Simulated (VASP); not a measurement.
# TiCrC4N4 (P-43m) in VASP: single point with PBE

Aim: the single point of TiCrC4N4 with PBE.

Everything below comes from runs of VASP 6.6.1. Logs are shortened: lines on timing, memory, paths and dates and some standing lists are left out, and cuts for length are marked.

## (1) The cell of the first run

Symmetry: P-43m, No. 215, cubic system. Conventional cell: a = 5.917 Å, b = 5.917 Å, c = 5.917 Å, α = 90.00°, β = 90.00°, γ = 90.00°. Within 2.6 Å of Ti (site symmetry -43m) lie 4 N at 1.95 Å. Cr (site symmetry -43m) has 4 C at 1.98 Å within 2.6 Å. Within 1.6 Å of C (site symmetry 3m) lie 1 N at 1.19 Å. N (site symmetry 3m) has 1 C at 1.19 Å within 1.6 Å.

## (2) Single point, PBE, collinear spin, ferrimagnetic start

The input, INCAR:

```
SYSTEM = TiCrC4N4
ALGO     = All            ! electronic algorithm
EDIFF    = 1E-6           ! SCF threshold, eV
ENCUT    = 800            ! plane-wave cutoff, eV
GGA      = PE             ! functional
GGA_COMPAT= .FALSE.      
ISEARCH  = 1            
ISIF     = 2              ! what is computed and relaxed
ISMEAR   = 0              ! smearing method
ISPIN    = 2              ! spin polarisation
KPAR     = 4            
LASPH    = .TRUE.         ! aspherical terms in the spheres
LCHARG   = .FALSE.        ! write CHGCAR
LMAXMIX  = 4              ! l up to which the mixer works
LORBIT   = 11             ! projections on sites
LREAL    = .FALSE.        ! projectors in reciprocal space
LWAVE    = .FALSE.        ! write WAVECAR
MAGMOM   = -1 3 0 0 0 0 0 0 0 0 ! initial moments
NBANDS   = 45             ! bands
NELM     = 300            ! most SCF steps
PREC     = Accurate       ! precision mode
SIGMA    = 0.1            ! smearing width, eV
```

The input, KPOINTS:

```
k-points
0
G
  4 4 4
  0 0 0
```

The input, POSCAR:

```
TiCrC4N4
1.0
    5.9171164207      0.0000000000      0.0000000000
    0.0000000000      5.9171164207      0.0000000000
    0.0000000000      0.0000000000      5.9171164207
Ti Cr C N
1 1 4 4
Direct
    0.5000000000      0.5000000000      0.5000000000
    0.0000000000      0.0000000000      0.0000000000
    0.1932566661      0.1932566661      0.1932566661
    0.1932566661      0.8067433339      0.8067433339
    0.8067433339      0.1932566661      0.8067433339
    0.8067433339      0.8067433339      0.1932566661
    0.3095475939      0.3095475939      0.3095475939
    0.3095475939      0.6904524061      0.6904524061
    0.6904524061      0.3095475939      0.6904524061
    0.6904524061      0.6904524061      0.3095475939
```

Potentials or basis: VASP PAW PBE potentials, release 64 (Ti_sv, Cr_pv, C, N).

Started as:

```console
$ cat potpaw_PBE.64/Ti_sv/POTCAR potpaw_PBE.64/Cr_pv/POTCAR potpaw_PBE.64/C/POTCAR potpaw_PBE.64/N/POTCAR > POTCAR
$ mpirun -np 4 vasp_std > vasp.out
```

OUTCAR:

```text
SYSTEM = TiCrC4N4
   EDIFF = 1E-6
   ENCUT = 800
   GGA = PE
   ISIF = 2
   ISMEAR = 0
   ISPIN = 2
   LASPH = .TRUE.
   LORBIT = 11
   LREAL = .FALSE.
   NELM = 300
   PREC = Accurate

 ion  position               nearest neighbor table
   1  0.500  0.500  0.500-   7 1.95   8 1.95   9 1.95  10 1.95
   2  0.000  0.000  0.000-   3 1.98   4 1.98   5 1.98   6 1.98
   3  0.193  0.193  0.193-   7 1.19   2 1.98
   4  0.193  0.807  0.807-   8 1.19   2 1.98
   5  0.807  0.193  0.807-   9 1.19   2 1.98
   6  0.807  0.807  0.193-  10 1.19   2 1.98
   7  0.310  0.310  0.310-   3 1.19   1 1.95
   8  0.310  0.690  0.690-   4 1.19   1 1.95
   9  0.690  0.310  0.690-   5 1.19   1 1.95
  10  0.690  0.690  0.310-   6 1.19   1 1.95

  LATTYP: Found a simple cubic cell.
 ALAT       =     5.9171164207

  Lattice vectors:

 A1 = (   5.9171164207,   0.0000000000,   0.0000000000)
 A2 = (   0.0000000000,   5.9171164207,   0.0000000000)
 A3 = (   0.0000000000,   0.0000000000,   5.9171164207)

Analysis of symmetry for initial positions (statically):
=====================================================================
 Subroutine PRICEL returns:
 Original cell was already a primitive cell.

 Routine SETGRP: Setting up the symmetry group for a
 simple cubic supercell.

 Subroutine GETGRP returns: Found 24 space group operations
 (whereof 24 operations were pure point group operations)
 out of a pool of 48 trial point group operations.

The static configuration has the point symmetry T_d .

Analysis of symmetry for dynamics (positions and initial velocities):
=====================================================================
 Subroutine PRICEL returns:
 Original cell was already a primitive cell.

 Routine SETGRP: Setting up the symmetry group for a
 simple cubic supercell.

 Subroutine GETGRP returns: Found 24 space group operations
 (whereof 24 operations were pure point group operations)
 out of a pool of 48 trial point group operations.

The dynamic configuration has the point symmetry T_d .

Analysis of structural, dynamic, and magnetic symmetry:
=====================================================================
 Subroutine PRICEL returns:
 Original cell was already a primitive cell.

 Routine SETGRP: Setting up the symmetry group for a
 simple cubic supercell.

 Subroutine GETGRP returns: Found 24 space group operations
 (whereof 24 operations were pure point group operations)
 out of a pool of 48 trial point group operations.

The overall configuration has the point symmetry T_d .

 Subroutine INISYM returns: Found 24 space group operations
 (whereof 24 operations are pure point group operations),
 and found     1 'primitive' translations

----------------------------------------------------------------------------------------

                                     Primitive cell

  volume of cell :     207.1717

  direct lattice vectors                    reciprocal lattice vectors
     5.917116421  0.000000000  0.000000000     0.169001238  0.000000000  0.000000000
     0.000000000  5.917116421  0.000000000     0.000000000  0.169001238  0.000000000
     0.000000000  0.000000000  5.917116421     0.000000000  0.000000000  0.169001238

  length of vectors
     5.917116421  5.917116421  5.917116421     0.169001238  0.169001238  0.169001238

  position of ions in fractional coordinates (direct lattice)
     0.500000000  0.500000000  0.500000000
     0.000000000  0.000000000  0.000000000
     0.193256666  0.193256666  0.193256666
     0.193256666  0.806743334  0.806743334
     0.806743334  0.193256666  0.806743334
     0.806743334  0.806743334  0.193256666
     0.309547594  0.309547594  0.309547594
     0.309547594  0.690452406  0.690452406
     0.690452406  0.309547594  0.690452406
     0.690452406  0.690452406  0.309547594

  ion indices of the primitive-cell ions
   primitive index   ion index
                 1           1
                 2           2
                 3           3
                 4           4
                 5           5
                 6           6
                 7           7
                 8           8
                 9           9
                10          10

----------------------------------------------------------------------------------------

 KPOINTS: k-points

Automatic generation of k-mesh.
 Grid dimensions read from file:
 generate k-points for:    4    4    4

 Generating k-lattice:

  Cartesian coordinates                     Fractional coordinates (reciprocal lattice)
     0.042250309  0.000000000  0.000000000     0.250000000  0.000000000  0.000000000
     0.000000000  0.042250309  0.000000000     0.000000000  0.250000000  0.000000000
     0.000000000  0.000000000  0.042250309     0.000000000  0.000000000  0.250000000

  Length of vectors
     0.042250309  0.042250309  0.042250309

  Shift w.r.t. Gamma in fractional coordinates (k-lattice)
     0.000000000  0.000000000  0.000000000

 Subroutine IBZKPT returns following result:
 ===========================================

 Found     10 irreducible k-points:

 Following reciprocal coordinates:
            Coordinates               Weight
  0.000000  0.000000  0.000000      1.000000
  0.250000  0.000000  0.000000      6.000000
  0.500000  0.000000  0.000000      3.000000
  0.250000  0.250000  0.000000     12.000000
  0.500000  0.250000  0.000000     12.000000
  0.500000  0.500000  0.000000      3.000000
  0.250000  0.250000  0.250000      8.000000
  0.500000  0.250000  0.250000     12.000000
  0.500000  0.500000  0.250000      6.000000
  0.500000  0.500000  0.500000      1.000000
   k-points           NKPTS =     10   k-points in BZ     NKDIM =     10   number of bands    NBANDS=     45
   number of dos      NEDOS =    301   number of ions     NIONS =     10
   total plane-waves  NPLWV = 175616
   dimension x,y,z NGX =    56 NGY =   56 NGZ =   56
   dimension x,y,z NGXF=   112 NGYF=  112 NGZF=  112
   ions per type =               1   1   4   4
   NGX,Y,Z   is equivalent  to a cutoff of  15.73, 15.73, 15.73 a.u.
   NGXF,Y,Z  is equivalent  to a cutoff of  31.47, 31.47, 31.47 a.u.
 SYSTEM =  TiCrC4N4
   PREC   = accura    normal or accurate (medium, high low for compatibility)
   ISTART =      0    job   : 0-new  1-cont  2-samecut
   ICHARG =      2    charge: 1-file 2-atom 10-const
   ISPIN  =      2    spin polarized calculation?
   LNONCOLLINEAR =      F non collinear calculations
   LSORBIT =      F    spin-orbit coupling
   LASPH  =      T    aspherical Exc in radial PAW
   ENCUT  =  800.0 eV  58.80 Ry    7.67 a.u.  13.65 13.65 13.65*2*pi/ulx,y,z
   NELM   =    300;   NELMIN=  2; NELMDL= -5     # of ELM steps
   EDIFF  = 0.1E-05   stopping-criterion for ELM
   LREAL  =      F    real-space projection
   EDIFFG = 0.1E-04   stopping-criterion for IOM
   NSW    =      0    number of steps for IOM
   IBRION =     -1    ionic relax: 0-MD 1-quasi-New 2-CG
   NFREE  =      0    steps in history (QN), initial steepest desc. (CG)
   ISIF   =      2    stress and relaxation
   ISYM   =      2    0-nonsym 1-usesym 2-fastsym
   POTIM  = 0.5000    time-step for ionic-motion
   TEBEG  =    0.0;   TEEND  =   0.0 temperature during run
   PSTRESS=    0.0 pullay stress
   NELECT =      60.0000    total number of electrons
   NUPDOWN=      -1.0000    fix difference up-down
   EMIN   =  10.00;   EMAX   =-10.00  energy-range for DOS
   EFERMI =   0.00;   METHOD = LEGACY
   ISMEAR =     0;   SIGMA  =   0.10  broadening in eV -4-tet -1-fermi 0-gaus
   EFERMI_NEDOS =   21; number of points for ismear=-14 and -15
   IALGO  =     58    algorithm
   IMIX   =      4    mixing-type and parameters
     AMIX     =   0.40;   BMIX     =  1.00
     AMIX_MAG =   1.60;   BMIX_MAG =  1.00
  volume/ion in A,a.u.               =      20.72       139.81
  Fermi-wavevector in a.u.,A,eV,Ry     =   1.083133  2.046825 15.962044  1.173177
  Thomas-Fermi vector in A             =   2.219192
   LORBIT       =     11    0 simple, 1 ext, 2 COOP (PROOUT), +10 PAW based schemes
   GGA     = PE    functional components
   LHFCALC =     F    Hartree Fock is set to
   AEXX    =    0.0000 exact exchange contribution
   IVDW    =     0    specifies the selected vdW correction
   LEPSILON=     F    determine dielectric tensor
   LRPA    =     F    only Hartree local field effects (RPA)
 spin polarized calculation
 Gauss-broadening in eV      SIGMA  =   0.10
  energy-cutoff  :      800.00
  volume of cell :      207.17
 maximum number of plane-waves:     10779
 NGX is ok and might be reduce to    56

 number of electron      59.9999992 magnetization       3.9850429

 Free energy of the ion-electron system (eV)
  ---------------------------------------------------
  ext. energy  EPLUGINS =         0.00000000
  ---------------------------------------------------
  free energy    TOTEN  =       -85.81390023 eV

  energy without entropy =      -85.77221211  energy(sigma->0) =      -85.79305617

 E-fermi :   0.1396     XC(G=0):  -7.2306

 val. band max:        0.1339736888   @ k =   0.5000   0.2500   0.2500
 cond. band min:       0.1421264058   @ k =   0.2500   0.0000   0.0000
 fundamental gap:      0.0081527169
 Fermi energy:         0.1396104501

 spin component 1

 k-point     1 :       0.0000    0.0000    0.0000
  band No.  band energies     occupation
      1     -57.6435      1.00000
      2     -43.8776      1.00000
      3     -43.8776      1.00000
      4     -43.8776      1.00000
      5     -33.9303      1.00000
      6     -33.9303      1.00000
[... 439 lines left out ...]
     41       4.6764      0.00000
     42       4.6764      0.00000
 Fermi energy:         0.1396104501

 spin component 2

 k-point     1 :       0.0000    0.0000    0.0000
  band No.  band energies     occupation
      1     -57.8345      1.00000
      2     -40.9280      1.00000
      3     -40.9280      1.00000
      4     -40.9280      1.00000
      5     -34.1169      1.00000
      6     -34.1169      1.00000
[... 439 lines left out ...]
     41       5.4131      0.00000
     42       5.4131      0.00000
 [bands above 42 left out]

------------------------ aborting loop because EDIFF is reached ----------------------------------------

  FORCE on cell =-STRESS in cart. coord.  units (eV):
  Direction    XX          YY          ZZ          XY          YZ          ZX
  --------------------------------------------------------------------------------------
  -------------------------------------------------------------------------------------
  Total        0.4550267      0.4550267      0.4550267      0.0000000      0.0000000     -0.0000000
  in kB        3.5189827      3.5189827      3.5189827      0.0000000      0.0000000     -0.0000000
  external PRESSURE =       3.5189827 kB  Pullay stress =       0.0000000 kB

 VOLUME and BASIS-vectors are now :
 -----------------------------------------------------------------------------
  energy-cutoff  :      800.00
  volume of cell :      207.17
      direct lattice vectors                 reciprocal lattice vectors
     5.917116421  0.000000000  0.000000000     0.169001238  0.000000000  0.000000000
     0.000000000  5.917116421  0.000000000     0.000000000  0.169001238  0.000000000
     0.000000000  0.000000000  5.917116421     0.000000000  0.000000000  0.169001238

 POSITION                                       TOTAL-FORCE (eV/Angst)
 -----------------------------------------------------------------------------------
      2.95856      2.95856      2.95856         0.000000      0.000000     -0.000000
      0.00000      0.00000      0.00000         0.000000      0.000000     -0.000000
      1.14352      1.14352      1.14352        -0.109261     -0.109261     -0.109261
      1.14352      4.77359      4.77359        -0.109261      0.109261      0.109261
      4.77359      1.14352      4.77359         0.109261     -0.109261      0.109261
      4.77359      4.77359      1.14352         0.109261      0.109261     -0.109261
      1.83163      1.83163      1.83163         0.133391      0.133391      0.133391
      1.83163      4.08549      4.08549         0.133391     -0.133391     -0.133391
      4.08549      1.83163      4.08549        -0.133391      0.133391     -0.133391
      4.08549      4.08549      1.83163        -0.133391     -0.133391      0.133391
 -----------------------------------------------------------------------------------
    total drift:                                0.000000      0.000000     -0.000000

  FREE ENERGIE OF THE ION-ELECTRON SYSTEM (eV)
  ---------------------------------------------------
  free  energy   TOTEN  =       -85.8139002257 eV

  energy  without entropy=      -85.7722071566  energy(sigma->0) =      -85.79305369

 total charge

# of ion       s       p       d       tot
------------------------------------------
    1        2.214   6.204   1.885  10.304
    2        0.349   6.413   4.095  10.856
    3        0.963   1.573   0.000   2.536
    4        0.963   1.573   0.000   2.536
    5        0.963   1.573   0.000   2.536
    6        0.963   1.573   0.000   2.536
    7        1.294   2.594   0.000   3.888
    8        1.294   2.594   0.000   3.888
    9        1.294   2.594   0.000   3.888
   10        1.294   2.594   0.000   3.888
--------------------------------------------------
tot         11.591  29.285   5.980  46.857

 magnetization (x)

# of ion       s       p       d       tot
------------------------------------------
    1       -0.003   0.008  -0.190  -0.185
    2        0.023   0.116   2.827   2.966
    3       -0.009  -0.017   0.000  -0.026
    4       -0.009  -0.017   0.000  -0.026
    5       -0.009  -0.017   0.000  -0.026
    6       -0.009  -0.017   0.000  -0.026
    7        0.004   0.095   0.000   0.100
    8        0.004   0.095   0.000   0.100
    9        0.004   0.095   0.000   0.100
   10        0.004   0.095   0.000   0.100
--------------------------------------------------
tot          0.003   0.435   2.637   3.075
```

It took 3.5 min on 4 MPI ranks of Intel Xeon 6975P-C (Granite Rapids), shared host; peak memory 1 GiB.

What came out:

```
Free energy                                           : -85.8139 eV
Pressure                                              : 0.4 GPa
Largest force                                         : 0.231 eV/Å
Band gap on the k mesh                                : zero (filled and empty bands overlap)
Net moment                                            : 3.99 μB per cell
Site moments                                          : Ti -0.18; Cr +2.97; C -0.03; N +0.10 μB
Valence electrons inside the program's atomic spheres : Ti 10.30; Cr 10.86; C 2.54; N 3.89
```

Forces on the atoms (eV/Å):
```
Ti   0.000  0.000  0.000
Cr   0.000  0.000  0.000
C   -0.109 -0.109 -0.109
C   -0.109  0.109  0.109
C    0.109 -0.109  0.109
C    0.109  0.109 -0.109
N    0.133  0.133  0.133
N    0.133 -0.133 -0.133
N   -0.133  0.133 -0.133
N   -0.133 -0.133  0.133
```

Caveat: a cell with one magnetic atom can't hold antiferromagnetic order, which such compounds often take. With open d or f shells a metallic result of PBE can be an artefact of self-interaction; +U or a hybrid may open a gap.
